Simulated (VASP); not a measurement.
A run of VASP 6.6.1 is set up as follows.

INCAR

```
SYSTEM = CoW3
  ALGO = Fast
  EDIFF = 1E-7
  ENCUT = 520
  GGA = PS
  ISIF = 2
  ISMEAR = 0
  LASPH = .True.
  LCHARG = .False.
  LREAL = .False.
  LWAVE = .False.
  NBANDS = 34
  NELM = 60
  PREC = Accurate
  SIGMA = 0.15
```

Contents of KPOINTS:

```
k-points
0
Gamma
  12 12 12
  0 0 0
```

Contents of POSCAR:

```
CoW3
1.0
    3.8582449849      0.0000000000      0.0000000000
    0.0000000000      3.8582449849      0.0000000000
    0.0000000000      0.0000000000      3.8582449849
Co W
1 3
Direct
    0.0000000000      0.0000000000      0.0000000000
    0.0000000000      0.5000000000      0.5207348160
    0.5000000000      0.0000000000      0.5000000000
    0.5000000000      0.5000000000      0.0000000000
```

Potentials or basis: VASP PAW PBE potentials, release 64 (Co, W_sv).

The run is started by

```console
$ cat potpaw_PBE.64/Co/POTCAR potpaw_PBE.64/W_sv/POTCAR > POTCAR
$ mpirun -np 1 vasp_std > vasp.out
```

Problem. Estimate the band gap on the k mesh.

Solution. Zero (an odd number of electrons rules out a gap without spin polarisation).

Problem. Predict the largest force.

Solution. 1.104 eV/Å.

Problem. Predict the pressure.

Solution. 1.0 GPa.

Forces in eV/Å, atoms in the order of the input:
```
Co   0.000  0.000  0.370
W    0.000  0.000 -1.104
W    0.000  0.000 -0.072
W    0.000  0.000  0.806
```

Caveat: the cell differs from its parent crystal (atom 2 (W) moved +0.080 Å along Cartesian [0 0 1]); the PAW data sets were made with another functional, which shifts forces and pressure a little; spin-orbit coupling is left out, which moves the levels of the heavy elements; the run has no spin polarisation. Spin polarisation is off, so any magnetic state and its effect on volume and gap are missing.

The PBEsol single point behind this (4 atoms in its input) took 9.5 min (wall time) on one MPI rank of Intel Xeon 8259CL. The host was shared with other jobs, which can slow a run.
